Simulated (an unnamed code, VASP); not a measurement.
Two plane-wave programs on AlAs

```
CELL_PARAMETERS angstrom
-0.01461 2.85017 2.87737
2.85017 -0.01461 2.87737
2.83557 2.83557 0.00000
ATOMIC_POSITIONS crystal
Al 0.99924 0.99924 0.00076
As 0.25076 0.25076 0.24924
```

Change from the starting cell: strained cell.

Alike in both runs: task relaxation of the atoms; functional PBE; k mesh 8 × 8 × 8; occupations gaussian, width 0.02 eV; no spin polarisation.

```csv
,VASP,unnamed code
version,VASP 6.6.1,unnamed code
potentials or method,"VASP PAW PBE potentials, release 64 (Al, As)","scalar-relativistic, plane waves, PAW"
plane-wave cutoff (eV),450,420
valence electrons in the cell,8,18
```

|  | VASP | unnamed code | unnamed code less VASP |
| --- | --- | --- | --- |
| gap on the k mesh at the Fermi level, each at its own relaxed structure (eV) | 1.41 | 1.42 | +0.010 |

VASP's potentials hold 8 valence electrons a cell and the unnamed code's 18, so a difference there can come from the potentials and not from the codes. The unnamed code's warnings: stress scf threshold loose.

Cost of the runs:

|  | VASP | unnamed code |
| --- | --- | --- |
| wall time | not given | 4.2 s |
| run on | 1 core | 2 threads |
| processor | virtual AMD Turin | Intel Xeon at 2.3 GHz |
| launch command | `mpirun -np 1 vasp_std > vasp.out` | `dft run input.yaml --threads 2 --pin off --max-ram 6144MiB --backend cpu --events-out ev --progress --plain --runs-dir out` |

Each time is that of a single run on a host shared with other jobs, which can slow it. The unnamed code's time covers its whole relaxation, of 2 steps. The unnamed code was a development build.
